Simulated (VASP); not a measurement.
# Fe in VASP: further runs, part 2 of 2

VASP 6.6.1.

### Step 3. Single point, PBE, collinear spin, ferromagnetic start

File INCAR:

```
  ALGO = Normal
  DIPOL = 0.5 0.5 0.500
  EDIFF = 1E-6
  ENCUT = 520
  GGA = PE
  IDIPOL = 3
  ISIF = 2
  ISMEAR = -1
  ISPIN = 2
  LASPH = True
  LCHARG = True
  LDIPOL = True
  LELF = True
  LMAXMIX = 4
  LORBIT = 11
  LREAL = False
  LVACPOTAV = True
  LVHAR = True
  LWAVE = False
  MAGMOM = 2.5 2.5 2.5
  NBANDS = 23
  NELM = 150
  PREC = Accurate
  SIGMA = 0.1
```

File KPOINTS:

```
k-points
0
Gamma
  14 14 1
```

File POSCAR:

```
Fe
1.0
    2.8313533356      0.0000000000      0.0000000000
    0.0000000000      2.8313533356      0.0000000000
    0.0000000000      0.0000000000     18.8314000000
Fe
3
Direct
    0.0000000000      0.0000000000      0.4248236102
    0.5000000000      0.5000000000      0.5000000000
    0.0000000000      0.0000000000      0.5751763898
```

Potentials or basis: VASP PAW PBE potentials, release 64 (Fe).

Run with:

```console
cat potpaw_PBE.64/Fe/POTCAR > POTCAR
mpirun -np 1 vasp_std > vasp.out
```

It took 3.2 min on 1 thread of Intel Xeon 6975P-C (Granite Rapids), shared host; peak memory 0.41 GiB.

Results (log left out):

| Property | Result |
| --- | --- |
| Free energy | -22.3039 eV |
| Largest force | 0.059 eV/Å |
| Net moment | 8.38 μB per cell |
| Site moments | Fe +2.92, +2.30 (each value once) μB |
| Valence electrons inside the program's atomic spheres | Fe 6.93, 7.27 (each value once) |

Forces on the atoms (eV/Å):
```
Fe   0.000  0.000  0.059
Fe   0.000  0.000  0.000
Fe   0.000  0.000 -0.059
```

Levels at points of the mesh, in eV from the Fermi level:
Spin up:
```tsv
k point	band 12	band 13	band 14	band 15	band 16	band 17	band 18	band 19	band 20	band 21
(0.00, 0.00, 0.00)	-1.87	-1.84	-1.72	-0.89	-0.89	-0.59	0.17	2.73	3.62	4.64
(0.50, 0.00, 0.00)	-1.82	-1.46	-0.63	-0.36	-0.08	0.25	0.41	2.65	3.33	6.59
(0.50, 0.50, 0.00)	-1.32	-1.30	-1.03	-0.93	1.99	1.99	6.17	6.17	6.85	7.09
```
Spin down:
```
           k point  band 5  band 6  band 7  band 8  band 9  band 10  band 11  band 12
(0.00, 0.00, 0.00)   -0.85   -0.24   -0.24    0.14    0.21     0.26     0.41     0.41
(0.50, 0.00, 0.00)   -0.89   -0.86   -0.60   -0.27    0.36     0.70     0.88     0.97
(0.50, 0.50, 0.00)   -1.46   -1.37   -1.37    0.97    0.97     1.29     1.33     1.76
```

### Step 4. Single point, PBE, collinear spin, ferromagnetic start

File INCAR:

```
ALGO = Normal
DIPOL = 0.5 0.5 0.500
EDIFF = 1E-6
ENCUT = 520
GGA = PE
IDIPOL = 3
ISIF = 2
ISMEAR = -1
ISPIN = 2
LASPH = True
LCHARG = False
LDIPOL = True
LMAXMIX = 4
LORBIT = 11
LREAL = False
LWAVE = False
MAGMOM = 2.5 2.5 2.5
NBANDS = 23
NELM = 150
PREC = Accurate
SIGMA = 0.1
```

KPOINTS is that of step 3.

File POSCAR:

```
Fe
1.0
    2.8313533356      0.0000000000      0.0000000000
    0.0000000000      2.8313533356      0.0000000000
    0.0000000000      0.0000000000     18.8314000000
Fe
3
Direct
    0.0000000000      0.0000000000      0.4251791201
    0.5000000000      0.5000000000      0.4999999480
    0.0000000000      0.0000000000      0.5748209320
```

Potentials or basis: VASP PAW PBE potentials, release 64 (Fe).

Run with:

```console
cat potpaw_PBE.64/Fe/POTCAR > POTCAR
mpirun -np 1 vasp_std > vasp.out
```

OUTCAR:

```text
EDIFF = 1E-6
   ENCUT = 520
   GGA = PE
   ISIF = 2
   ISMEAR = -1
   ISPIN = 2
   LASPH = True
   LORBIT = 11
   LREAL = False
   NELM = 150
   PREC = Accurate

 ion  position               nearest neighbor table
   1  0.000  0.000  0.425-   2 2.45   2 2.45   2 2.45   2 2.45   3 2.82
   2  0.500  0.500  0.500-   1 2.45   1 2.45   1 2.45   1 2.45   3 2.45   3 2.45   3 2.45   3 2.45

   3  0.000  0.000  0.575-   2 2.45   2 2.45   2 2.45   2 2.45   1 2.82

  LATTYP: Found a simple tetragonal cell.
 ALAT       =     2.8313533356
 C/A-ratio  =     6.6510243576
[... 1478 lines left out ...]
  energy-cutoff  :      520.00
  volume of cell :      150.96
      direct lattice vectors                 reciprocal lattice vectors
     2.831353336  0.000000000  0.000000000     0.353187992  0.000000000  0.000000000
     0.000000000  2.831353336  0.000000000     0.000000000  0.353187992  0.000000000
     0.000000000  0.000000000 18.831400000     0.000000000  0.000000000  0.053102796

 POSITION                                       TOTAL-FORCE (eV/Angst)
 -----------------------------------------------------------------------------------
      0.00000      0.00000      8.00672         0.000000      0.000000      0.018174
      1.41568      1.41568      9.41570         0.000000      0.000000      0.000000
      0.00000      0.00000     10.82468         0.000000      0.000000     -0.018174
 -----------------------------------------------------------------------------------
    total drift:                               -0.000000      0.000000      0.000083

  FREE ENERGIE OF THE ION-ELECTRON SYSTEM (eV)
  ---------------------------------------------------
  free  energy   TOTEN  =       -22.3044458150 eV

  energy  without entropy=      -22.1823987404  energy(sigma->0) =      -22.24342228

 vacuum level on the upper side and lower side of the slab         2.391         2.391

 total charge

# of ion       s       p       d       tot
------------------------------------------
    1        0.453   0.331   6.152   6.936
    2        0.482   0.509   6.290   7.282
    3        0.453   0.331   6.152   6.936
--------------------------------------------------
tot          1.387   1.172  18.594  21.154

 magnetization (x)

# of ion       s       p       d       tot
------------------------------------------
    1        0.011  -0.003   2.916   2.924
    2       -0.023  -0.046   2.360   2.291
    3        0.011  -0.003   2.916   2.924
--------------------------------------------------
tot         -0.002  -0.052   8.192   8.138
```

Run time: 3.6 min. Hardware: 1 thread of Intel Xeon 6975P-C (Granite Rapids), shared host; peak memory 0.41 GiB.

What came out:

* Free energy: -22.3044 eV
* Largest force: 0.018 eV/Å
* Net moment: 8.37 μB per cell
* Site moments: Fe +2.92, +2.29 (each value once) μB
* Valence electrons inside the program's atomic spheres: Fe 6.94, 7.28 (each value once)

Forces on the atoms (eV/Å):
```
Fe   0.000  0.000  0.018
Fe   0.000  0.000  0.000
Fe   0.000  0.000 -0.018
```

Levels at points of the mesh, in eV from the Fermi level:
Spin up:
```
           k point  band 12  band 13  band 14  band 15  band 16  band 17  band 18  band 19  band 20  band 21
(0.00, 0.00, 0.00)    -1.85    -1.84    -1.72    -0.89    -0.89    -0.57     0.19     2.76     3.62     4.65
(0.50, 0.00, 0.00)    -1.81    -1.45    -0.62    -0.34    -0.08     0.25     0.42     2.66     3.34     6.60
(0.50, 0.50, 0.00)    -1.32    -1.31    -1.03    -0.93     1.98     1.98     6.19     6.19     6.85     7.10
```
Spin down:
```
           k point  band 5  band 6  band 7  band 8  band 9  band 10  band 11  band 12
(0.00, 0.00, 0.00)   -0.85   -0.24   -0.24    0.12    0.21     0.26     0.40     0.40
(0.50, 0.00, 0.00)   -0.90   -0.88   -0.61   -0.26    0.35     0.72     0.89     0.98
(0.50, 0.50, 0.00)   -1.46   -1.39   -1.39    0.96    0.96     1.28     1.33     1.76
```
